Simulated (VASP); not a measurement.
Set up this calculation in VASP 6.6.1, as the native input.

| Property | Result |
| --- | --- |
| Task | single point |
| Functional | PBEsol |
| Potentials or basis | VASP PAW PBE potentials, release 64 (K_sv) |
| Cutoff | 520 eV |
| k mesh | 10 × 10 × 6 |
| Occupations | gaussian, width 0.1 eV |
| Spin | no spin polarisation |
| Dipole correction | no |
| Further INCAR settings | ALGO = Fast; EDIFF = 1e-06; NBANDS = 16 |

The structure of K lies in POSCAR:

```
K
1.0
    2.5488896369     -3.9290559399      0.1216711701
    2.5488896369      3.9290559399     -0.1216711701
    0.0000000000     -0.2348226482      7.3453555508
K
2
Direct
    0.8196135036      0.1803864964      0.2180138904
    0.1803864964      0.8196135036      0.7819861096
```

This cell differs from its parent crystal: strained and its atoms moved.

One way to write it, as run:

INCAR

```
SYSTEM = K
ALGO = Fast
EDIFF = 1E-6
ENCUT = 520
GGA = PS
ISIF = 2
ISMEAR = 0
LASPH = .TRUE.
LCHARG = .FALSE.
LREAL = .FALSE.
LWAVE = .FALSE.
NBANDS = 16
NELM = 80
PREC = Accurate
SIGMA = 0.1
```

KPOINTS

```
k-points
0
G
  10 10 6
  0 0 0
```

Potentials or basis: VASP PAW PBE potentials, release 64 (K_sv).

Launch:

```sh
$ cat potpaw_PBE.64/K_sv/POTCAR > POTCAR
$ mpirun -np 1 vasp_std > vasp.out
```

Results of the run:

| Property | Result |
| --- | --- |
| Pressure | 0.0 GPa |
| Largest force | 0.237 eV/Å |
| Band gap on the k mesh | zero (bands 9 and 10 overlap by 2.04 eV) |

Caveat: the cell differs from its parent crystal (strained and its atoms moved); the PAW data sets were made with another functional, which shifts forces and pressure a little.

Wall time 2.9 min on 1 thread of Intel(R) Xeon(R) 6975P-C (Granite Rapids), on a shared host, peak memory 0.47 GiB.
